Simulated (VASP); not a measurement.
The system is RbCl.

```
CELL_PARAMETERS angstrom
0.00000 3.20716 3.20716
3.20716 0.00000 3.20716
3.20716 3.20716 0.00000
ATOMIC_POSITIONS crystal
Rb 0.00000 0.00000 0.00000
Cl 0.50000 0.50000 0.50000
```

This cell differs from its parent crystal: volume scaled by 0.94.

Base run:

| Property | Result |
| --- | --- |
| Program | VASP 6.6.1 |
| Functional | PBEsol |
| Potentials or basis | VASP PAW PBE potentials, release 64 (Rb_sv, Cl) |
| Cutoff | 500 eV |
| k mesh | 7 × 7 × 7 |
| Occupations | fermi-dirac, width 0.05 eV |
| Spin | no spin polarisation |

Its results: band gap on the k mesh 5.08 eV, direct; pressure 1.2 GPa.

The run is repeated on the same cell with these changes: functional from PBEsol to PBE. What comes out?

Band gap on the k mesh 5.25 eV, direct; pressure 2.6 GPa.

PBE binds less tightly than PBEsol, so the same cell stands under more pressure.

Caveats: the PAW data sets were made with another functional, which shifts forces and pressure a little (some runs).

Wall times with 2 atoms in the input: PBEsol single point, 14 s on one MPI rank of AMD EPYC 9R45 (Zen 5); PBE single point, 48 s on one MPI rank of AMD EPYC 7R13. Launch command: `mpirun -np 1 vasp_std > vasp.out`. Each time covers all that its run computed. The hosts were shared with other jobs.
